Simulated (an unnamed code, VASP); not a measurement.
**SnSe in VASP and in the unnamed code**

Contents of POSCAR:

```
SnSe
1.0
    4.2853274191      0.0000000000      0.0000000000
    0.0000000000      4.2853274191      0.0482099335
    0.0000000000      0.1236452865     10.9906921300
Sn Se
2 2
Direct
    0.5000000000      0.0000000000      0.3722291100
    0.0000000000      0.5000000000      0.6277708900
    0.5000000000      0.0000000000      0.6160394900
    0.0000000000      0.5000000000      0.3839605100
```

INCAR.step1

```
SYSTEM = SnSe
  PREC = Accurate
  ENCUT = 520
  ISMEAR = 0
  SIGMA = 0.05
  LREAL = .False.
  LASPH = .True.
  NELM = 100
  NBANDS = 28
  GGA = PE
  ALGO = Normal
  EDIFF = 1E-4
  LWAVE = .True.
  LCHARG = .False.
```

INCAR.step2

```
SYSTEM = SnSe
  PREC = Accurate
  ENCUT = 520
  EDIFF = 1E-7
  ISMEAR = 0
  SIGMA = 0.05
  LREAL = .False.
  LASPH = .True.
  NELM = 100
  ALGO = Normal
  ISIF = 2
  LWAVE = .False.
  LCHARG = .False.
  METAGGA = R2SCAN
  LMIXTAU = .True.
  NBANDS = 28
  ISTART = 1
```

The input KPOINTS:

```
regular mesh
0
Gamma
  6 6 4
  0 0 0
```

Input for the unnamed code:

```yaml
crystal:
  lattice:
    - [4.2853274191, 0.0, 0.0]
    - [0.0, 4.2853274191, 0.0482099335]
    - [0.0, 0.1236452865, 10.99069213]
  atoms:
    - { symbol: Sn, position: [0.5, 0.0, 0.37222911] }
    - { symbol: Sn, position: [0.0, 0.5, 0.62777089] }
    - { symbol: Se, position: [0.5, 0.0, 0.61603949] }
    - { symbol: Se, position: [0.0, 0.5, 0.38396051] }
basis:
  ecutwfc: 500
kpoints:
  mp_grid: { grid: [6, 6, 4] }
hamiltonian:
  xc: r2scan
scf:
  occupations: { method: gaussian, width: 0.05 }
output:
  forces: true
  stress: true
  eigenvalues: true
  write_density: true
  write_potential: true
  elf: true
  volumetric_format: npy
```

Change from the starting cell: strain +0.0225 x Voigt [0, 0, 0, 1, 0, 0], atoms carried along.

Alike in both runs: task single point; functional r2SCAN; k mesh 6 × 6 × 4; occupations gaussian, width 0.05 eV; no spin polarisation.

|  | VASP | unnamed code |
| --- | --- | --- |
| version | VASP 6.6.1 | unnamed code |
| potentials or method | VASP PAW PBE potentials, release 64 (Sn_d, Se) | scalar-relativistic, plane waves, PAW |
| plane-wave cutoff (eV) | 520 | 500 |
| valence electrons in the cell | 40 | 60 |

```tsv
	VASP	unnamed code	unnamed code less VASP
gap on the k mesh at the Fermi level (eV)	1.77	1.77	+0.006
least direct gap on the mesh (eV)	1.77	1.77	+0.006
rms of the force components (eV/Å)	0.033	0.033	-0.0002
```

VASP's potentials were made for PBE, not for r2SCAN. Atom by atom the forces differ by 0.008 eV/Å (rms over components). VASP's potentials hold 40 valence electrons a cell and the unnamed code's 60, so a difference there can come from the potentials and not from the codes. The unnamed code's warnings: xc potential rough in thin density.

Run times:

|  | VASP | unnamed code |
| --- | --- | --- |
| wall time | not given | 27 s |
| run on | 1 core | 1 thread |
| processor | Intel Xeon Platinum 8375C (Ice Lake) | Intel Xeon 6975P-C (Granite Rapids) |
| launch command | `mpirun -np 1 vasp_std > vasp.out` | `dft run input.yaml --threads 1 --pin off --max-ram 2560MiB --backend cpu --events-out ev --progress --plain --runs-dir out` |

Each time is that of a single run on a host shared with other jobs, which can slow it. A time includes anything else that the run computed. The unnamed code was a development build.
